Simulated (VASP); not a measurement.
# Li2S (P1) in VASP: further runs, part 2 of 2

VASP 6.6.1.

## Step 3: Single point, PBEsol

The input, INCAR:

```
SYSTEM = Li2S
ALGO     = Normal         ! electronic algorithm
EDIFF    = 1E-6           ! SCF threshold, eV
ENCUT    = 650            ! plane-wave cutoff, eV
GGA      = PS             ! functional
GGA_COMPAT= .FALSE.      
ISIF     = 2              ! what is computed and relaxed
ISMEAR   = 1              ! smearing method
LASPH    = .TRUE.         ! aspherical terms in the spheres
LCHARG   = .FALSE.        ! write CHGCAR
LREAL    = .FALSE.        ! projectors in reciprocal space
LWAVE    = .FALSE.        ! write WAVECAR
NBANDS   = 21             ! bands
NELM     = 120            ! most SCF steps
PREC     = Accurate       ! precision mode
SIGMA    = 0.1            ! smearing width, eV
```

The input, KPOINTS:

```
k-points
0
G
  2 2 2
  0 0 0
```

The input, POSCAR:

```
Li2S
1.0
    0.0000000000      5.6890000000      5.6890000000
    2.8445000000      0.0000000000      2.8445000000
    2.8445000000      2.8445000000      0.0000000000
Li S
4 2
Direct
    0.1273980489      0.2471951134      0.2413329232
    0.3719821586      0.7507771137      0.7495645983
    0.6280738267      0.2452554052      0.2443796801
    0.8746335911      0.7485166110      0.7513740552
    0.0000656530     -0.0008249253      0.0023151696
    0.5011419406      0.0017674459      0.0001190016
```

Potentials or basis: VASP PAW PBE potentials, release 64 (Li_sv, S).

Run with:

```console
$ cat potpaw_PBE.64/Li_sv/POTCAR potpaw_PBE.64/S/POTCAR > POTCAR
$ mpirun -np 1 vasp_std > vasp.out
```

OUTCAR:

```text
SYSTEM = Li2S
   EDIFF = 1E-6
   ENCUT = 650
   GGA = PS
   ISIF = 2
   ISMEAR = 1
   LASPH = .TRUE.
   LREAL = .FALSE.
   NELM = 120
   PREC = Accurate

 ion  position               nearest neighbor table
   1  0.127  0.247  0.241-   5 2.44   6 2.46   5 2.47   5 2.50
   2  0.372  0.751  0.750-   5 2.44   6 2.46   6 2.46   6 2.50
   3  0.628  0.245  0.244-   6 2.44   5 2.44   6 2.48   6 2.48
   4  0.875  0.749  0.751-   6 2.45   5 2.46   5 2.46   5 2.47
   5  0.000  0.999  0.002-   1 2.44   2 2.44   3 2.44   4 2.46   4 2.46   1 2.47   4 2.47   1 2.50

   6  0.501  0.002  0.000-   3 2.44   4 2.45   1 2.46   2 2.46   2 2.46   3 2.48   3 2.48   2 2.50

  LATTYP: Found a trigonal (rhomboedric) cell.
 ALAT       =     6.9675735733
 COS(alpha) =     0.8333333333

  Lattice vectors:

 A1 = (   2.8445000000,  -2.8445000000,  -5.6890000000)
 A2 = (   5.6890000000,  -2.8445000000,  -2.8445000000)
 A3 = (   2.8445000000,  -5.6890000000,  -2.8445000000)

Analysis of symmetry for initial positions (statically):
=====================================================================
 Subroutine PRICEL returns:
 Original cell was already a primitive cell.

 Routine SETGRP: Setting up the symmetry group for a
 trigonal (rhombohedral) supercell.

 Subroutine GETGRP returns: Found  1 space group operations
 (whereof  1 operations were pure point group operations)
 out of a pool of 12 trial point group operations.

The static configuration has the point symmetry C_1 .

Analysis of symmetry for dynamics (positions and initial velocities):
=====================================================================
 Subroutine PRICEL returns:
 Original cell was already a primitive cell.

 Routine SETGRP: Setting up the symmetry group for a
[... 114 lines left out ...]
   IALGO  =     38    algorithm
   IMIX   =      4    mixing-type and parameters
     AMIX     =   0.40;   BMIX     =  1.00
     AMIX_MAG =   1.60;   BMIX_MAG =  1.00
  volume/ion in A,a.u.               =      15.34       103.54
  Fermi-wavevector in a.u.,A,eV,Ry     =   1.045810  1.976294 14.880934  1.093718
  Thomas-Fermi vector in A             =   2.180621
   LORBIT       =      0    0 simple, 1 ext, 2 COOP (PROOUT), +10 PAW based schemes
   GGA     = PS    functional components
   LHFCALC =     F    Hartree Fock is set to
   AEXX    =    0.0000 exact exchange contribution
   IVDW    =     0    specifies the selected vdW correction
   LEPSILON=     F    determine dielectric tensor
   LRPA    =     F    only Hartree local field effects (RPA)
 non-spin polarized calculation
 Methfessel and Paxton  Order N= 1 SIGMA  =   0.10
  energy-cutoff  :      650.00
  volume of cell :       92.06
 maximum number of plane-waves:      3502
 NGX is ok and might be reduce to    70
   NGX = 33   NGY = 17   NGZ = 17

 number of electron      24.0000001 magnetization

 Free energy of the ion-electron system (eV)
  ---------------------------------------------------
  ext. energy  EPLUGINS =         0.00000000
  ---------------------------------------------------
  free energy    TOTEN  =       -24.14636968 eV

  energy without entropy =      -24.14872859  energy(sigma->0) =      -24.14715599

 E-fermi :   1.6580     XC(G=0):  -8.6151

 val. band max:        1.5886709747   @ k =   0.0000   0.0000   0.0000
 cond. band min:       4.7043538960   @ k =   0.0000   0.5000   0.0000
 fundamental gap:      3.1156829213
 Fermi energy:         1.6579936351

 k-point     1 :       0.0000    0.0000    0.0000
  band No.  band energies     occupation
      1     -42.1004      2.00000
      2     -42.0728      2.00000
      3     -42.0648      2.00000
      4     -42.0389      2.00000
      5      -9.4544      2.00000
      6      -9.0053      2.00000
[... 181 lines left out ...]
     20       9.7498      0.00000
     21      12.5184      0.00000

------------------------ aborting loop because EDIFF is reached ----------------------------------------

  FORCE on cell =-STRESS in cart. coord.  units (eV):
  Direction    XX          YY          ZZ          XY          YZ          ZX
  --------------------------------------------------------------------------------------
  -------------------------------------------------------------------------------------
  Total        0.4007338      0.3893796      0.3917409      0.6854889     -0.6264707      0.7180716
  in kB        6.9741085      6.7765080      6.8176022     11.9298016    -10.9026863     12.4968499
  external PRESSURE =       6.8560729 kB  Pullay stress =       0.0000000 kB

 VOLUME and BASIS-vectors are now :
 -----------------------------------------------------------------------------
  energy-cutoff  :      650.00
  volume of cell :       92.06
      direct lattice vectors                 reciprocal lattice vectors
     0.000000000  5.689000000  5.689000000    -0.087888908  0.087888908  0.087888908
     2.844500000  0.000000000  2.844500000     0.175777817 -0.175777817  0.175777817
     2.844500000  2.844500000  0.000000000     0.175777817  0.175777817 -0.175777817

 POSITION                                       TOTAL-FORCE (eV/Angst)
 -----------------------------------------------------------------------------------
      1.38962      1.41124      1.42791         0.112493      0.007289     -0.042959
      4.26772      4.24834      4.25179        -0.056421      0.091736      0.090860
      1.39277      4.26825      4.27074         0.120199     -0.042704     -0.042438
      4.26644      7.11307      7.10495        -0.046952      0.030487      0.048933
      2.84874      0.00696      2.84253        -0.067788     -0.036181      0.002860
      0.00537      2.85134      2.85602        -0.061531     -0.050627     -0.057256
 -----------------------------------------------------------------------------------
    total drift:                               -0.000103     -0.000021     -0.000043

  FREE ENERGIE OF THE ION-ELECTRON SYSTEM (eV)
  ---------------------------------------------------
  free  energy   TOTEN  =       -24.1463696839 eV

  energy  without entropy=      -24.1487285931  energy(sigma->0) =      -24.14715599
```

Run time: 56 s. Hardware: 1 thread of Intel Xeon 8259CL, shared host; peak memory 0.27 GiB.

What came out:

| Property | Result |
| --- | --- |
| Free energy | -24.1464 eV |
| Pressure | 0.7 GPa |
| Largest force | 0.141 eV/Å |
| Band gap on the k mesh | 3.12 eV |

Forces on the atoms (eV/Å):
```
Li   0.112  0.007 -0.043
Li  -0.056  0.092  0.091
Li   0.120 -0.043 -0.042
Li  -0.047  0.030  0.049
S   -0.068 -0.036  0.003
S   -0.062 -0.051 -0.057
```

Caveat: the k points lie up to 0.92 Å⁻¹ apart; the PAW data sets were made with another functional, which shifts forces and pressure a little.
